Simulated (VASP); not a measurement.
Wanted: the native input for a VASP 6.6.1 run.

| Item | Value |
| --- | --- |
| Task | single point |
| Functional | PBE |
| Dispersion | D3(BJ) |
| Potentials or basis | VASP PAW PBE potentials, release 64 (Si, O) |
| Cutoff | 520 eV |
| k mesh | 12 × 12 × 1 |
| Occupations | gaussian, width 0.1 eV |
| Spin | no spin polarisation |
| Dipole correction | yes |
| Further INCAR settings | ALGO = Normal; EDIFF = 1e-06; NBANDS = 15; NELMDL = -8 |

The structure of SiO2 lies in POSCAR:

```
SiO2
1.0
    2.2984421600      0.0000000000      0.0000000000
   -1.1492210800      1.9905092997      0.0000000000
    0.0000000000      0.0000000000     32.0000000000
Si O
1 2
Direct
    0.0000000000      0.0000000000      0.5000000000
    0.3333333333      0.6666666667      0.5337160561
    0.3333333333      0.6666666667      0.4662839439
```

The input as run:

INCAR

```
PREC = Accurate
ENCUT = 520
EDIFF = 1E-6
ISMEAR = 0
SIGMA = 0.1
LREAL = False
LASPH = True
NELM = 120
ALGO = Normal
ISIF = 2
LWAVE = False
LCHARG = False
LDIPOL = True
IDIPOL = 3
DIPOL = 0.5 0.5 0.500
GGA = PE
IVDW = 12
NBANDS = 15
GGA_COMPAT = False
NELMDL = -8
```

KPOINTS

```
regular mesh
0
Gamma
  12 12 1
```

Potentials or basis: VASP PAW PBE potentials, release 64 (Si, O).

Command:

```console
$ cat potpaw_PBE.64/Si/POTCAR potpaw_PBE.64/O/POTCAR > POTCAR
$ mpirun -np 1 vasp_std > vasp.out
```

It gave:

```yaml
Largest_force: 1.048 eV/Å
Band_gap_on_the_k_mesh: 3.44 eV (least direct gap 4.41 eV)
Dispersion_energy_per_atom: -0.177 eV
```

It took 87 s on 1 thread of Intel Xeon 8259CL, with other jobs on the host, peak memory 0.28 GiB.
